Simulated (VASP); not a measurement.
Runs of VASP 6.6.1 on CuW2. The structure is that of space group P6/mmm (No. 191), or close to it. The cells are those of the table. 

| task | cell | k mesh | gap on the mesh (eV) | pressure (GPa) | relaxed volume (Å³/atom) |
| --- | --- | --- | --- | --- | --- |
| relaxation of cell and atoms | relaxed from a = 3.555, b = 3.555, c = 3.839 Å, angles 90.0, 90.0, 120.0°, 3 atoms | 6 × 6 × 4 | none | 0.1 | 15.62 |
| single point | a = 4.488, b = 4.488, c = 2.680 Å, angles 90.0, 90.0, 120.0°, 3 atoms | 6 × 6 × 4 | none | 0.7 | - |
| relaxation of cell and atoms | relaxed from a = 4.488, b = 4.488, c = 2.680 Å, angles 90.0, 90.0, 120.0°, 3 atoms | 6 × 6 × 6 | none | 0.3 | 15.47 |
| single point | a = 4.505, b = 4.505, c = 2.635 Å, angles 90.0, 90.0, 120.0°, 3 atoms | 6 × 6 × 6 | none | (a) | - |
| single point | a = 3.555, b = 3.555, c = 3.839 Å, angles 90.0, 90.0, 120.0°, 3 atoms | 6 × 6 × 6 | none | (b) | - |

Alike in all rows: level PBE; potentials or basis VASP PAW PBE potentials, release 64 (Cu, W_sv); no spin polarisation; cutoff (eV) 600; smearing gaussian 0.1 eV.

**Question.** Estimate the missing entries.

**Answer.** (a) 1.0; (b) 117.7.

Caveats: some runs use coarse meshes; spin-orbit coupling is left out, which moves the levels of the heavy elements; a cell axis changed by over 15 % at a fixed basis, so the end point is rough (at least some runs); atoms lie so close that the PAW spheres overlap strongly, which falsifies energies and pressures (at least some runs); the stress differs along the axes, from 6 to 174 GPa (at least some runs).

A k mesh can miss the band edges, and the runs leave out spin-orbit coupling on W.

A gap of «none» marks levels without a gap at the run's occupations.

Wall times with 3 atoms in the input: PBE single point (3 runs), 32 to 64 s each; PBE cell relaxation (2 runs), 1.7 to 10 min each. They ran on one MPI rank of Intel Xeon 8481C. Launch command: `mpirun -np 1 vasp_std > vasp.out`. Each time covers all that its run computed. The hosts were shared with other jobs.
